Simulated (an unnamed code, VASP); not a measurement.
**Two plane-wave programs on GdN**

```xyz
2
Lattice="3.1870 0.0000 0.0000 0.0000 3.1870 0.0000 0.0000 0.0000 3.9440" Properties=species:S:1:pos:R:3 pbc="T T T"
Gd    0.0000    0.0000    0.0000
N     1.5935    1.5935    1.9720
```

Change from the starting cell: species swapped into the ZrAu type (P4/mmm, No. 123).

Alike in both runs: task relaxation of cell and atoms; functional PBE; k mesh 6 × 6 × 4; occupations gaussian, width 0.1 eV; collinear spin.

|  | VASP | unnamed code |
| --- | --- | --- |
| version | VASP 6.6.1 | unnamed code |
| potentials or method | VASP PAW PBE potentials, release 64 (Gd, N) | scalar-relativistic, plane waves, PAW |
| plane-wave cutoff (eV) | 800 | 420 |
| valence electrons in the cell | 23 | 23 |

```tsv
	VASP	unnamed code	unnamed code less VASP
gap on the k mesh at the Fermi level, each at its own relaxed structure (eV)	none	none	-
net moment per atom (μB)	3.49	3.49	0.000
size of the moment on the site where the two differ most (μB)	6.79	6.87	+0.084
relaxed volume (Å³/atom)	13.99	13.93	-0.056
relaxed length of the cell vector where the two differ most in proportion (Å)	3.035	3.029	-0.0057
```

Site moments also hang on the region over which each program counts them. A gap of «none» marks a metal or a gap that the smearing closes.

The k mesh is coarse, so the values compare programs but aren't converged. Spin-orbit coupling is off throughout. Noted on VASP's run: the volume moved by over 15 %.

Time and hardware:

|  | VASP | unnamed code |
| --- | --- | --- |
| wall time | not given | 98 s |
| run on | 4 cores (one MPI rank each) | 1 thread |
| processor | Intel Xeon Platinum 8259CL (Skylake/Cascade Lake) | AMD EPYC (Zen 3) |
| launch command | `mpirun -np 4 vasp_std > vasp.out` | `dft run input.yaml --threads 1 --pin off --max-ram 2560MiB --backend cpu --events-out ev --progress --plain --runs-dir out` |

Each run was timed once on a shared host, so it is rough. The unnamed code's time covers its whole relaxation, of 12 steps. The unnamed code was a development build. These times show the scale of the cost.
